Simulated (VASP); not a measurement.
# TePtSe in VASP: notebook, part 2 of 2

VASP 6.6.1.

**3. Single point, r2SCAN (plane stretched by 0.97)**

File POSCAR:

```
TePtSe
1.0
    3.7341163915      0.0000000000      0.0000000000
   -1.8670581958      3.2338396557      0.0000000000
    0.0000000000      0.0000000000     18.7144000000
Pt Se Te
1 1 1
Direct
    0.0000000000      0.0000000000      0.5029339264
    0.3333333333      0.6666666667      0.5725219342
    0.6666666667      0.3333333333      0.4274780658
```

File INCAR.step1:

```
PREC = Accurate
ENCUT = 440
ISMEAR = -1
SIGMA = 0.02
LREAL = False
LASPH = True
NELM = 120
LDIPOL = True
IDIPOL = 3
DIPOL = 0.5 0.5 0.501
NBANDS = 18
GGA = PE
ALGO = Normal
EDIFF = 1E-5
LWAVE = True
LCHARG = False
GGA_COMPAT = False
NELMDL = -8
```

File INCAR.step2:

```
PREC = Accurate
ENCUT = 440
EDIFF = 1E-6
ISMEAR = -1
SIGMA = 0.02
LREAL = False
LASPH = True
NELM = 120
ALGO = Normal
ISIF = 2
LWAVE = False
LCHARG = False
LDIPOL = True
IDIPOL = 3
DIPOL = 0.5 0.5 0.501
METAGGA = R2SCAN
LMIXTAU = True
NBANDS = 18
ISTART = 1
GGA_COMPAT = False
```

File KPOINTS:

```
regular mesh
0
Gamma
  9 9 1
```

Potentials or basis: VASP PAW PBE potentials, release 64 (Pt, Se, Te).

Launch:

```sh
cat potpaw_PBE.64/Pt/POTCAR potpaw_PBE.64/Se/POTCAR potpaw_PBE.64/Te/POTCAR > POTCAR
cp INCAR.step1 INCAR
mpirun -np 1 vasp_std > vasp.out
cp INCAR.step2 INCAR
mpirun -np 1 vasp_std > vasp.out
```

OUTCAR:

```text
PREC = Accurate
   ENCUT = 440
   EDIFF = 1E-6
   ISMEAR = -1
   LREAL = False
   LASPH = True
   NELM = 120
   ISIF = 2
   METAGGA = R2SCAN
   ISTART = 1

 ion  position               nearest neighbor table
   1  0.000  0.000  0.503-   2 2.52   2 2.52   2 2.52   3 2.58   3 2.58   3 2.58
   2  0.333  0.667  0.573-   1 2.52   1 2.52   1 2.52
   3  0.667  0.333  0.427-   1 2.58   1 2.58   1 2.58

  LATTYP: Found a hexagonal cell.
 ALAT       =     3.7341163915
 C/A-ratio  =     5.0117345144

  Lattice vectors:

 A1 = (   3.7341163915,   0.0000000000,   0.0000000000)
 A2 = (  -1.8670581958,   3.2338396557,   0.0000000000)
 A3 = (   0.0000000000,   0.0000000000,  18.7144000000)

Analysis of symmetry for initial positions (statically):
=====================================================================
 Subroutine PRICEL returns:
 Original cell was already a primitive cell.

 Routine SETGRP: Setting up the symmetry group for a
 hexagonal supercell.

 Subroutine GETGRP returns: Found  6 space group operations
 (whereof  6 operations were pure point group operations)
 out of a pool of 24 trial point group operations.

The static configuration has the point symmetry C_3v.

Analysis of symmetry for dynamics (positions and initial velocities):
=====================================================================
 Subroutine PRICEL returns:
 Original cell was already a primitive cell.

 Routine SETGRP: Setting up the symmetry group for a
 hexagonal supercell.

 Subroutine GETGRP returns: Found  6 space group operations
 (whereof  6 operations were pure point group operations)
 out of a pool of 24 trial point group operations.

The dynamic configuration has the point symmetry C_3v.

 Subroutine INISYM returns: Found  6 space group operations
 (whereof  6 operations are pure point group operations),
 and found     1 'primitive' translations

----------------------------------------------------------------------------------------

                                     Primitive cell

  volume of cell :     225.9864

  direct lattice vectors                    reciprocal lattice vectors
     3.734116392  0.000000000  0.000000000     0.267800972  0.154614963  0.000000000
    -1.867058196  3.233839656  0.000000000     0.000000000  0.309229927  0.000000000
     0.000000000  0.000000000 18.714400000     0.000000000  0.000000000  0.053434788

  length of vectors
     3.734116392  3.734116392 18.714400000     0.309229927  0.309229927  0.053434788

  position of ions in fractional coordinates (direct lattice)
     0.000000000  0.000000000  0.502933926
     0.333333333  0.666666667  0.572521934
     0.666666667  0.333333333  0.427478066

  ion indices of the primitive-cell ions
   primitive index   ion index
                 1           1
                 2           2
                 3           3

----------------------------------------------------------------------------------------

 KPOINTS: regular mesh

Automatic generation of k-mesh.
 Grid dimensions read from file:
 generate k-points for:    9    9    1
[... 24 lines left out ...]
  0.333333 -0.000000  0.000000      6.000000
  0.444444 -0.000000  0.000000      6.000000
  0.111111  0.111111  0.000000      6.000000
  0.222222  0.111111  0.000000     12.000000
  0.333333  0.111111  0.000000     12.000000
  0.444444  0.111111  0.000000      6.000000
  0.222222  0.222222  0.000000      6.000000
  0.333333  0.222222  0.000000     12.000000
  0.333333  0.333333  0.000000      2.000000
   k-points           NKPTS =     12   k-points in BZ     NKDIM =     12   number of bands    NBANDS=     18
   number of dos      NEDOS =    301   number of ions     NIONS =      3
   total plane-waves  NPLWV = 100352
   dimension x,y,z NGX =    28 NGY =   28 NGZ =  128
   dimension x,y,z NGXF=    56 NGYF=   56 NGZF=  256
   ions per type =               1   1   1
   NGX,Y,Z   is equivalent  to a cutoff of  12.47, 12.47, 11.37 a.u.
   NGXF,Y,Z  is equivalent  to a cutoff of  24.93, 24.93, 22.74 a.u.
 SYSTEM =  unknown system
   PREC   = accura    normal or accurate (medium, high low for compatibility)
   ISTART =      1    job   : 0-new  1-cont  2-samecut
   ICHARG =      0    charge: 1-file 2-atom 10-const
   ISPIN  =      1    spin polarized calculation?
   LNONCOLLINEAR =      F non collinear calculations
   LSORBIT =      F    spin-orbit coupling
   LASPH  =      T    aspherical Exc in radial PAW
   ENCUT  =  440.0 eV  32.34 Ry    5.69 a.u.   6.39  6.39 32.01*2*pi/ulx,y,z
   NELM   =    120;   NELMIN=  2; NELMDL=  0     # of ELM steps
   EDIFF  = 0.1E-05   stopping-criterion for ELM
   LREAL  =      F    real-space projection
   EDIFFG = 0.1E-04   stopping-criterion for IOM
   NSW    =      0    number of steps for IOM
   IBRION =     -1    ionic relax: 0-MD 1-quasi-New 2-CG
   NFREE  =      0    steps in history (QN), initial steepest desc. (CG)
   ISIF   =      2    stress and relaxation
   ISYM   =      2    0-nonsym 1-usesym 2-fastsym
   POTIM  = 0.5000    time-step for ionic-motion
   TEBEG  =    0.0;   TEEND  =   0.0 temperature during run
   PSTRESS=    0.0 pullay stress
   NELECT =      22.0000    total number of electrons
   NUPDOWN=      -1.0000    fix difference up-down
   EMIN   =  10.00;   EMAX   =-10.00  energy-range for DOS
   EFERMI =   0.00;   METHOD = LEGACY
   ISMEAR =    -1;   SIGMA  =   0.02  broadening in eV -4-tet -1-fermi 0-gaus
   EFERMI_NEDOS =   21; number of points for ismear=-14 and -15
   IALGO  =     38    algorithm
   IMIX   =      4    mixing-type and parameters
     AMIX     =   0.40;   BMIX     =  1.00
     AMIX_MAG =   1.60;   BMIX_MAG =  1.00
  volume/ion in A,a.u.               =      75.33       508.34
  Fermi-wavevector in a.u.,A,eV,Ry     =   0.753104  1.423160  7.716758  0.567166
  Thomas-Fermi vector in A             =   1.850467
   LORBIT       =      0    0 simple, 1 ext, 2 COOP (PROOUT), +10 PAW based schemes
   METAGGA = R2SCAN    functional components
   LHFCALC =     F    Hartree Fock is set to
   AEXX    =    0.0000 exact exchange contribution
   IVDW    =     0    specifies the selected vdW correction
   LEPSILON=     F    determine dielectric tensor
   LRPA    =     F    only Hartree local field effects (RPA)
 non-spin polarized calculation
  energy-cutoff  :      440.00
  volume of cell :      225.99
 maximum number of plane-waves:      4781
 NGX is ok and might be reduce to    28
   NGX = 13   NGY = 13   NGZ = 65

 number of electron      21.9999998 magnetization

 dipolmoment           0.000000      0.000000      0.057765 electrons x Angstroem

 Free energy of the ion-electron system (eV)
  ---------------------------------------------------
  ext. energy  EPLUGINS =         0.00000000
  ---------------------------------------------------
  free energy    TOTEN  =       -92.28624695 eV

  energy without entropy =      -92.28624695  energy(sigma->0) =      -92.28624695

 E-fermi :  -1.1610     XC(G=0):  -3.7836

 val. band max:       -1.6475057074   @ k =   0.0000   0.0000   0.0000
 cond. band min:      -0.5975324952   @ k =   0.3333   0.3333   0.0000
 fundamental gap:      1.0499732123
 Fermi energy:        -1.1609947676

 k-point     1 :       0.0000    0.0000    0.0000
  band No.  band energies     occupation
      1     -16.3492      2.00000
      2     -14.0071      2.00000
      3      -7.6141      2.00000
      4      -7.4511      2.00000
      5      -7.4511      2.00000
      6      -5.3920      2.00000
[... 229 lines left out ...]
      5      -7.1864      2.00000
      6      -5.7516      2.00000
[... 10 lines left out ...]
     17       7.0233      0.00000
     18       7.5431      0.00000

------------------------ aborting loop because EDIFF is reached ----------------------------------------

 vacuum level on the upper side and lower side of the slab       (xc-potential included)         0.411        -0.429

  FORCE on cell =-STRESS in cart. coord.  units (eV):
  Direction    XX          YY          ZZ          XY          YZ          ZX
  --------------------------------------------------------------------------------------
  -------------------------------------------------------------------------------------
  Total        4.1470354      4.1470354      2.2438944     -0.0000000      0.0000000      0.0000000
  in kB       29.4012693     29.4012693     15.9085558     -0.0000000      0.0000000      0.0000000
  external PRESSURE =      24.9036981 kB  Pullay stress =       0.0000000 kB

 VOLUME and BASIS-vectors are now :
 -----------------------------------------------------------------------------
  energy-cutoff  :      440.00
  volume of cell :      225.99
      direct lattice vectors                 reciprocal lattice vectors
     3.734116392  0.000000000  0.000000000     0.267800972  0.154614963  0.000000000
    -1.867058196  3.233839656  0.000000000     0.000000000  0.309229927  0.000000000
     0.000000000  0.000000000 18.714400000     0.000000000  0.000000000  0.053434788

 POSITION                                       TOTAL-FORCE (eV/Angst)
 -----------------------------------------------------------------------------------
      0.00000      0.00000      9.41211         0.000000      0.000000      0.189798
     -0.00000      2.15589     10.71440        -0.000000      0.000000      0.731565
      1.86706      1.07795      8.00000         0.000000      0.000000     -0.921363
 -----------------------------------------------------------------------------------
    total drift:                                0.000001     -0.000000     -0.000414

  FREE ENERGIE OF THE ION-ELECTRON SYSTEM (eV)
  ---------------------------------------------------
  free  energy   TOTEN  =       -92.2862469499 eV

  energy  without entropy=      -92.2862469499  energy(sigma->0) =      -92.28624695

 vacuum level on the upper side and lower side of the slab         4.041         3.173
```

Wall time 5.5 min (1 thread of Intel Xeon 8259CL, shared host); peak memory 0.34 GiB.

What came out:

- Free energy: -92.2862 eV
- Largest force: 0.921 eV/Å
- Band gap on the k mesh: 1.05 eV (least direct gap 1.65 eV)

Forces in eV/Å, atoms in the order of the input:
```
Pt   0.000  0.000  0.190
Se   0.000  0.000  0.732
Te   0.000  0.000 -0.921
```

Levels at points of the mesh, in eV from the valence-band top:
```
           k point  band 7  band 8  band 9  band 10  band 11  band 12  band 13  band 14  band 15  band 16
(0.00, 0.00, 0.00)   -3.74   -2.10   -0.88     0.00     0.00     3.12     3.12     4.37     5.28     5.59
```

Caveat: the cell differs from its parent crystal (plane stretched by 0.97); the PAW data sets were made with another functional, which shifts forces and pressure a little; spin-orbit coupling is left out, which moves the levels of the heavy elements.

**4. Single point, r2SCAN**

This run uses another cell than the first one.

File POSCAR:

```
TePtSe
1.0
    3.8496045273      0.0000000000      0.0000000000
   -1.9248022637      3.3338553152      0.0000000000
    0.0000000000      0.0000000000     18.7144000000
Pt Se Te
1 1 1
Direct
    0.0000000000      0.0000000000      0.5029339264
    0.3333333333      0.6666666667      0.5725219342
    0.6666666667      0.3333333333      0.4274780658
```

File INCAR.step1:

```
PREC     = Accurate       # precision mode
ENCUT    = 440            # plane-wave cutoff, eV
ISMEAR   = -1             # smearing method
SIGMA    = 0.02           # smearing width, eV
LREAL    = F              # projectors in reciprocal space
LASPH    = T              # aspherical terms in the spheres
NELM     = 120            # most SCF steps
LDIPOL   = T            
IDIPOL   = 3            
DIPOL    = 0.5 0.5 0.501
NBANDS   = 18             # bands
GGA      = PE             # functional
ALGO     = Normal         # electronic algorithm
EDIFF    = 1E-5           # SCF threshold, eV
LWAVE    = T              # write WAVECAR
LCHARG   = F              # write CHGCAR
GGA_COMPAT= F            
NELMDL   = -8
```

File INCAR.step2:

```
PREC     = Accurate       # precision mode
ENCUT    = 440            # plane-wave cutoff, eV
EDIFF    = 1E-6           # SCF threshold, eV
ISMEAR   = -1             # smearing method
SIGMA    = 0.02           # smearing width, eV
LREAL    = F              # projectors in reciprocal space
LASPH    = T              # aspherical terms in the spheres
NELM     = 120            # most SCF steps
ALGO     = Normal         # electronic algorithm
ISIF     = 2              # what is computed and relaxed
LWAVE    = F              # write WAVECAR
LCHARG   = F              # write CHGCAR
LDIPOL   = T            
IDIPOL   = 3            
DIPOL    = 0.5 0.5 0.501
METAGGA  = R2SCAN         # meta-GGA
LMIXTAU  = T            
NBANDS   = 18             # bands
ISTART   = 1            
GGA_COMPAT= F
```

KPOINTS is that of step 3.

Launch:

```sh
cat potpaw_PBE.64/Pt/POTCAR potpaw_PBE.64/Se/POTCAR potpaw_PBE.64/Te/POTCAR > POTCAR
cp INCAR.step1 INCAR
mpirun -np 1 vasp_std > vasp.out
cp INCAR.step2 INCAR
mpirun -np 1 vasp_std > vasp.out
```

It took 5.8 min on 1 thread of Intel Xeon 8259CL, shared host; peak memory 0.34 GiB.

The run converged. Its results:

| Property | Result |
| --- | --- |
| Free energy | -92.4090 eV |
| Largest force | 0.009 eV/Å |
| Band gap on the k mesh | 1.17 eV (least direct gap 1.47 eV) |

Forces in eV/Å, atoms in the order of the input:
```
Pt   0.000  0.000 -0.008
Se   0.000  0.000 -0.002
Te   0.000  0.000  0.009
```

Levels at points of the mesh, in eV from the valence-band top:
```tsv
k point	band 9	band 10	band 11	band 12	band 13	band 14
(0.00, 0.00, 0.00)	-0.60	0.00	0.00	2.91	2.91	4.46
```

Caveat: the PAW data sets were made with another functional, which shifts forces and pressure a little; spin-orbit coupling is left out, which moves the levels of the heavy elements.

**5. Single point, r2SCAN**

This run uses another cell than the first one.

POSCAR is that of step 4.

File INCAR.step1:

```
SYSTEM = TePtSe
PREC = Accurate
ENCUT = 440
ISMEAR = -1
SIGMA = 0.02
LREAL = .FALSE.
LASPH = .TRUE.
NELM = 120
LDIPOL = .TRUE.
IDIPOL = 3
DIPOL = 0.5 0.5 0.501
EFIELD = -0.3
NBANDS = 18
GGA = PE
ALGO = Normal
EDIFF = 1E-5
LWAVE = .TRUE.
LCHARG = .FALSE.
GGA_COMPAT = .FALSE.
NELMDL = -8
```

File INCAR.step2:

```
SYSTEM = TePtSe
PREC = Accurate
ENCUT = 440
EDIFF = 1E-6
ISMEAR = -1
SIGMA = 0.02
LREAL = .FALSE.
LASPH = .TRUE.
NELM = 120
ALGO = Normal
ISIF = 2
LWAVE = .FALSE.
LCHARG = .FALSE.
LDIPOL = .TRUE.
IDIPOL = 3
DIPOL = 0.5 0.5 0.501
METAGGA = R2SCAN
LMIXTAU = .TRUE.
EFIELD = -0.3
NBANDS = 18
ISTART = 1
GGA_COMPAT = .FALSE.
```

File KPOINTS:

```
Automatic mesh
0
G
  9 9 1
  0 0 0
```

Launch:

```sh
cat potpaw_PBE.64/Pt/POTCAR potpaw_PBE.64/Se/POTCAR potpaw_PBE.64/Te/POTCAR > POTCAR
cp INCAR.step1 INCAR
mpirun -np 1 vasp_std > vasp.out
cp INCAR.step2 INCAR
mpirun -np 1 vasp_std > vasp.out
```

Run time: 5.4 min. Hardware: 1 thread of Intel Xeon 8259CL, shared host; peak memory 0.34 GiB.

The run converged. Its results:

* Free energy: -92.4070 eV
* Largest force: 0.019 eV/Å
* Band gap on the k mesh: 1.16 eV (least direct gap 1.45 eV)

Forces in eV/Å, atoms in the order of the input:
```
Pt   0.000  0.000 -0.019
Se   0.000  0.000  0.002
Te   0.000  0.000  0.016
```

Levels at points of the mesh, in eV from the valence-band top:
```tsv
k point	band 7	band 8	band 9	band 10	band 11	band 12	band 13	band 14	band 15	band 16
(0.00, 0.00, 0.00)	-3.30	-1.82	-0.59	0.00	0.00	2.90	2.90	3.94	4.81	5.73
```

Caveat: the PAW data sets were made with another functional, which shifts forces and pressure a little; spin-orbit coupling is left out, which moves the levels of the heavy elements.

**6. Overview**

| cell | electric field (eV/Å) | gap on the mesh (eV) | largest force (eV/Å) |
| --- | --- | --- | --- |
| a = 3.734, b = 3.734, c = 18.714 Å, angles 90.0, 90.0, 120.0°, 3 atoms | - | 1.05 | 0.92 |
| a = 3.850, b = 3.850, c = 18.714 Å, angles 90.0, 90.0, 120.0°, 3 atoms | - | 1.17 | 0.01 |
| a = 3.850, b = 3.850, c = 18.714 Å, angles 90.0, 90.0, 120.0°, 3 atoms | -0.3 eV/Å | 1.16 | 0.02 |

Alike in all rows: task single point; level r2SCAN; potentials or basis VASP PAW PBE potentials, release 64 (Pt, Se, Te); no spin polarisation; k mesh 9 × 9 × 1; cutoff (eV) 440; smearing fermi-dirac 0.02 eV.

Caveats: the PAW data sets were made with another functional, which shifts forces and pressure a little; spin-orbit coupling is left out, which moves the levels of the heavy elements.

Absolute energies hang on the potentials; compare differences alone.
